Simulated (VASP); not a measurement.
Input of a VASP 6.6.1 run:

Contents of INCAR:

```
ALGO     = Normal         # electronic algorithm
EDIFF    = 1E-7           # SCF threshold, eV
EDIFFG   = -0.01          # ionic threshold
ENCUT    = 500            # plane-wave cutoff, eV
GGA      = PE             # functional
GGA_COMPAT= False        
IBRION   = 2              # ionic algorithm
ISIF     = 4              # what is computed and relaxed
ISMEAR   = 0              # smearing method
KPAR     = 4            
LASPH    = True           # aspherical terms in the spheres
LCHARG   = False          # write CHGCAR
LREAL    = False          # projectors in reciprocal space
LWAVE    = False          # write WAVECAR
NELM     = 120            # most SCF steps
NELMIN   = 4            
NSW      = 50             # ionic steps
PREC     = Accurate       # precision mode
SIGMA    = 0.02           # smearing width, eV
```

The input KPOINTS:

```
k-points
0
Gamma
  6 10 4
```

POSCAR

```
Sb2Se3
1.0
    7.2513599201      0.0000000000      0.0343965041
    0.0000000000      4.0159618390      0.0000000000
   -0.0176546051      0.0000000000     10.0714279117
Sb Se
4 6
Direct
    0.2482991541      0.7500000000      0.9784528518
    0.0885831675      0.2500000000      0.6483633147
    0.7517008459      0.2500000000      0.0215471482
    0.9114168325      0.7500000000      0.3516366853
    0.9318141124      0.7500000000      0.8343868865
    0.4117757132      0.2500000000      0.8319388410
    0.2371258840      0.7500000000      0.4907560180
    0.0681858876      0.2500000000      0.1656131135
    0.5882242868      0.7500000000      0.1680611590
    0.7628741160      0.2500000000      0.5092439820
```

Potentials or basis: VASP PAW PBE potentials, release 64 (Sb, Se).

Command:

```console
$ cat potpaw_PBE.64/Sb/POTCAR potpaw_PBE.64/Se/POTCAR > POTCAR
$ mpirun -np 4 vasp_std > vasp.out
```

**Question.** What does it give for the band gap on the k mesh?

**Answer.** 0.49 eV (least direct gap 0.59 eV).

The path:
| step | energy change (eV) | largest force (eV/Å) | pressure (GPa) | volume (Å³) |
| --- | --- | --- | --- | --- |
| 1 | 0.0000 | 0.2879 | 2.10 | 293.29 |
| 2 | -0.0184 | 0.1592 | 1.71 | 293.29 |
| 3 | -0.0268 | 0.1701 | 1.17 | 293.29 |
| 4 | -0.0269 | 0.1543 | 1.22 | 293.29 |
| 5 | -0.0324 | 0.0817 | 1.10 | 293.29 |
| 6 | -0.0343 | 0.0504 | 0.99 | 293.29 |
| 7 | -0.0356 | 0.0500 | 0.91 | 293.29 |
| 8 | -0.0360 | 0.0377 | 0.93 | 293.29 |
| 9 | -0.0369 | 0.0320 | 0.90 | 293.29 |
| 10 | -0.0374 | 0.0243 | 0.85 | 293.29 |
| 11 | -0.0377 | 0.0193 | 0.83 | 293.29 |
| 12 | -0.0379 | 0.0220 | 0.81 | 293.29 |
| 13 | -0.0380 | 0.0144 | 0.82 | 293.29 |
| 14 | -0.0380 | 0.0148 | 0.82 | 293.29 |
| 15 | -0.0382 | 0.0110 | 0.83 | 293.29 |
| 16 | -0.0382 | 0.0109 | 0.83 | 293.29 |
| 17 | -0.0382 | 0.0060 | 0.82 | 293.29 |

Caveat: semilocal functionals underestimate gaps, and a narrow one can read as zero; spin-orbit coupling is left out, which moves the levels of the heavy elements. A k mesh can miss the band edges.

Timing: the PBE cell relaxation behind this (10 atoms in its input) needed 58 min on 4 MPI ranks of virtual AMD Turin. The host was shared with other jobs, which can slow a run.
